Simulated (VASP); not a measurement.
# ZrTaTe4 (P-3m1) in VASP: further runs, part 2 of 2

VASP 6.6.1.

## 4. Single point, LDA+U, collinear spin, zero start

Input file INCAR:

```
PREC = Accurate ; ENCUT = 500
EDIFF = 1E-6 ; ISMEAR = 0
SIGMA = 0.05 ; LREAL = False
LASPH = True ; NELM = 200
ALGO = Normal ; ISIF = 2
LWAVE = False ; LCHARG = True
ISPIN = 2 ; MAGMOM = 0 0 0 0 0 0
LORBIT = 11 ; LMAXMIX = 4
LDAU = True ; LDAUTYPE = 2
LDAUL = 2 -1 -1 ; LDAUU = 1 0 0
LDAUJ = 0 0 0 ; LDAUPRINT = 1
LELF = True ; LVHAR = True
NBANDS = 36 ; GGA_COMPAT = False
```

Input file KPOINTS:

```
regular mesh
0
Gamma
  6 6 2
```

Input file POSCAR:

```
ZrTaTe4
1.0
    3.8325258200      0.0000000000      0.0000000000
   -1.9162629100      3.3190647200      0.0000000000
    0.0000000000      0.0000000000     14.5082059000
Ta Te Zr
1 4 1
Direct
    0.0000000000      0.0000000000      0.0000000000
    0.3333333333      0.6666666667      0.8780300000
    0.3333333333      0.6666666667      0.3713200000
    0.6666666667      0.3333333333      0.6286800000
    0.6666666667      0.3333333333      0.1219700000
    0.0000000000      0.0000000000      0.5000000000
```

Potentials or basis: VASP PAW LDA potentials, release 64 (Ta_pv, Te, Zr_sv).

Run with:

```bash
$ cat potpaw_LDA.64/Ta_pv/POTCAR potpaw_LDA.64/Te/POTCAR potpaw_LDA.64/Zr_sv/POTCAR > POTCAR
$ mpirun -np 1 vasp_std > vasp.out
```

OUTCAR:

```text
PREC = Accurate
   ENCUT = 500
   EDIFF = 1E-6
   ISMEAR = 0
   LREAL = False
   LASPH = True
   NELM = 200
   ISIF = 2
   ISPIN = 2
   LORBIT = 11

 ion  position               nearest neighbor table
   1  0.000  0.000  0.000-   2 2.83   5 2.83   5 2.83   2 2.83   5 2.83   2 2.83
   2  0.333  0.667  0.878-   1 2.83   1 2.83   1 2.83
   3  0.333  0.667  0.371-   6 2.90   6 2.90   6 2.90
   4  0.667  0.333  0.629-   6 2.90   6 2.90   6 2.90
   5  0.667  0.333  0.122-   1 2.83   1 2.83   1 2.83
   6  0.000  0.000  0.500-   3 2.90   4 2.90   4 2.90   3 2.90   4 2.90   3 2.90

  LATTYP: Found a hexagonal cell.
 ALAT       =     3.8325258200
 C/A-ratio  =     3.7855468120

  Lattice vectors:

 A1 = (   3.8325258200,   0.0000000000,   0.0000000000)
 A2 = (  -1.9162629100,   3.3190647200,   0.0000000000)
 A3 = (   0.0000000000,   0.0000000000,  14.5082059000)

Analysis of symmetry for initial positions (statically):
=====================================================================
 Subroutine PRICEL returns:
 Original cell was already a primitive cell.

 Routine SETGRP: Setting up the symmetry group for a
 hexagonal supercell.

 Subroutine GETGRP returns: Found 12 space group operations
 (whereof 12 operations were pure point group operations)
 out of a pool of 24 trial point group operations.

The static configuration has the point symmetry D_3d.

Analysis of symmetry for dynamics (positions and initial velocities):
=====================================================================
 Subroutine PRICEL returns:
 Original cell was already a primitive cell.

 Routine SETGRP: Setting up the symmetry group for a
 hexagonal supercell.

 Subroutine GETGRP returns: Found 12 space group operations
 (whereof 12 operations were pure point group operations)
 out of a pool of 24 trial point group operations.

The dynamic configuration has the point symmetry D_3d.

Analysis of structural, dynamic, and magnetic symmetry:
[... 203 lines left out ...]
 spin component 1

 k-point     1 :       0.0000    0.0000    0.0000
  band No.  band energies     occupation
      1     -43.3563      1.00000
      2     -29.8586      1.00000
      3     -29.8586      1.00000
      4     -29.7173      1.00000
      5     -21.5500      1.00000
      6     -21.4816      1.00000
[... 521 lines left out ...]
     34       9.5450      0.00000
     35      10.3679      0.00000
 Fermi energy:         5.6520863316

 spin component 2

 k-point     1 :       0.0000    0.0000    0.0000
  band No.  band energies     occupation
      1     -43.3563      1.00000
      2     -29.8586      1.00000
      3     -29.8586      1.00000
      4     -29.7173      1.00000
      5     -21.5500      1.00000
      6     -21.4816      1.00000
[... 521 lines left out ...]
     34       9.5450      0.00000
     35      10.3679      0.00000
 [bands above 35 left out]

------------------------ aborting loop because EDIFF is reached ----------------------------------------

  FORCE on cell =-STRESS in cart. coord.  units (eV):
  Direction    XX          YY          ZZ          XY          YZ          ZX
  --------------------------------------------------------------------------------------
  -------------------------------------------------------------------------------------
  Total       -4.5106930     -4.5106930     -5.3401532      0.0000000      0.0000000      0.0000000
  in kB      -39.1596976    -39.1596976    -46.3606781      0.0000000      0.0000000      0.0000000
  external PRESSURE =     -41.5600244 kB  Pullay stress =       0.0000000 kB

 VOLUME and BASIS-vectors are now :
 -----------------------------------------------------------------------------
  energy-cutoff  :      500.00
  volume of cell :      184.55
      direct lattice vectors                 reciprocal lattice vectors
     3.832525820  0.000000000  0.000000000     0.260924530  0.150644848  0.000000000
    -1.916262910  3.319064720  0.000000000     0.000000000  0.301289696  0.000000000
     0.000000000  0.000000000 14.508205900     0.000000000  0.000000000  0.068926510

 POSITION                                       TOTAL-FORCE (eV/Angst)
 -----------------------------------------------------------------------------------
      0.00000      0.00000      0.00000         0.000000      0.000000      0.000000
     -0.00000      2.21271     12.73864         0.000000      0.000000      0.387951
     -0.00000      2.21271      5.38719        -0.000000     -0.000000      0.401674
      1.91626      1.10635      9.12102        -0.000000      0.000000     -0.401674
      1.91626      1.10635      1.76957         0.000000      0.000000     -0.387951
      0.00000      0.00000      7.25410         0.000000      0.000000      0.000000
 -----------------------------------------------------------------------------------
    total drift:                               -0.000000     -0.000000      0.000000

  FREE ENERGIE OF THE ION-ELECTRON SYSTEM (eV)
  ---------------------------------------------------
  free  energy   TOTEN  =       -39.6844834122 eV

  energy  without entropy=      -39.6797490663  energy(sigma->0) =      -39.68211624

 total charge

# of ion       s       p       d       tot
------------------------------------------
    1        0.295   6.125   2.235   8.655
    2        1.388   1.978   0.052   3.418
    3        1.382   2.032   0.035   3.448
    4        1.382   2.032   0.035   3.448
    5        1.388   1.978   0.052   3.418
    6        2.162   5.986   1.571   9.720
--------------------------------------------------
tot          7.998  20.130   3.978  32.106

 magnetization (x)

# of ion       s       p       d       tot
------------------------------------------
    1       -0.000  -0.000  -0.000  -0.000
    2        0.000   0.000  -0.000   0.000
    3        0.000   0.000  -0.000   0.000
    4        0.000   0.000  -0.000   0.000
    5        0.000   0.000  -0.000   0.000
    6       -0.000  -0.000  -0.000  -0.000
--------------------------------------------------
tot          0.000   0.000  -0.000  -0.000
```

Run time: 3.3 min. Hardware: 1 thread of Oxide Virtual Turin-like, shared host; peak memory 0.3 GiB.

Results:

```yaml
Free_energy: -39.6845 eV
Pressure: -4.2 GPa
Largest_force: 0.402 eV/Å
Net_moment: 0.00 μB per cell
Valence_electrons_inside_the_program's_atomic_spheres: Ta 8.65; Te 3.42, 3.45 (each value once); Zr 9.72
```

Forces on the atoms (eV/Å):
```
Ta   0.000  0.000  0.000
Te   0.000  0.000  0.388
Te   0.000  0.000  0.402
Te   0.000  0.000 -0.402
Te   0.000  0.000 -0.388
Zr   0.000  0.000  0.000
```

Stress tensor (GPa, compression positive):
```
-3.92  0.00  0.00
 0.00 -3.92  0.00
 0.00  0.00 -4.64
```

Levels at points of the mesh, in eV from the Fermi level:
Spin up:
| k point | band 19 | band 20 | band 21 | band 22 | band 23 | band 24 | band 25 | band 26 | band 27 | band 28 |
| --- | --- | --- | --- | --- | --- | --- | --- | --- | --- | --- |
| (0.00, 0.00, 0.00) | -0.66 | -0.13 | -0.13 | -0.07 | 0.22 | 0.22 | 0.88 | 0.88 | 0.90 | 0.96 |
| (0.50, 0.00, 0.00) | -2.56 | -1.87 | -1.42 | -1.37 | -0.96 | -0.50 | -0.17 | 1.25 | 1.50 | 2.49 |
| (0.00, 0.00, 0.50) | -1.53 | -0.13 | -0.13 | 0.22 | 0.22 | 0.26 | 0.88 | 0.88 | 0.91 | 0.96 |
| (0.50, 0.00, 0.50) | -2.21 | -1.88 | -1.75 | -1.35 | -0.86 | -0.51 | -0.16 | 1.25 | 1.50 | 2.49 |
Spin down:
```tsv
k point	band 21	band 22	band 23	band 24	band 25	band 26
(0.00, 0.00, 0.00)	-0.13	-0.07	0.22	0.22	0.88	0.88
(0.50, 0.00, 0.00)	-1.42	-1.37	-0.96	-0.50	-0.17	1.25
(0.00, 0.00, 0.50)	-0.13	0.22	0.22	0.26	0.88	0.88
(0.50, 0.00, 0.50)	-1.75	-1.35	-0.86	-0.51	-0.16	1.25
```

Eigenvalues of the final occupation matrices:
```csv
site,spin,trace,eigenvalues
site 1 d,1,1.14,0.18 0.20 0.20 0.28 0.28
site 1 d,2,1.14,0.18 0.20 0.20 0.28 0.28
```

Caveat: the cell stands under tension; no moment was typed at the start, so none could form; spin-orbit coupling is left out, which moves the levels of the heavy elements; the U is typed as a test and isn't derived for this compound.
